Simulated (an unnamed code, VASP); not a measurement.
## One calculation of C, two programs

```
CELL_PARAMETERS angstrom
0.00000 1.81212 1.67307
1.81212 0.00000 1.67307
1.81212 1.81212 0.00000
ATOMIC_POSITIONS crystal
C 0.50000 0.50000 0.50000
C 0.75000 0.75000 0.75000
```

Change from the starting cell: strain +e along x and -e along y +0.0000, strain +e along z and -e/2 along x and y -0.0525.

Alike in both runs: task single point; functional LDA; k mesh 12 × 12 × 12; occupations gaussian, width 0.05 eV; no spin polarisation.

```csv
,VASP,unnamed code
version,VASP 6.6.1,unnamed code
potentials or method,"VASP PAW LDA potentials, release 64 (C_h)","scalar-relativistic, plane waves, PAW"
plane-wave cutoff (eV),1300,520
valence electrons in the cell,8,8
```

|  | VASP | unnamed code | unnamed code less VASP |
| --- | --- | --- | --- |
| gap on the k mesh at the Fermi level (eV) | 2.21 | 2.22 | +0.009 |
| least direct gap on the mesh (eV) | 4.29 | 4.29 | -0.003 |
| pressure (GPa) | 2.1 | 1.1 | -1.00 |
| traceless stress, the component that is largest in VASP (GPa) | 46.71 | 46.74 | +0.033 |

The unnamed code warns that its potentials were made for another functional, while VASP's fit it. LDA's correlation is that of Perdew and Zunger in VASP and of Perdew and Wang (1992) in the unnamed code.

How long it took:

|  | VASP | unnamed code |
| --- | --- | --- |
| wall time | not given | 1.1 s |
| run on | 1 core | 1 thread |
| processor | Intel Xeon Platinum 8375C (Ice Lake) | Arm Neoverse V2 |
| launch command | `mpirun -np 1 vasp_std > vasp.out` | `dft run input.yaml --threads 1 --pin off --max-ram 2048MiB --backend cpu --events-out ev --progress --plain --runs-dir out` |

Each run was timed once on a shared host, so it is rough. A run may also have computed things that aren't shown. The unnamed code was a development build.
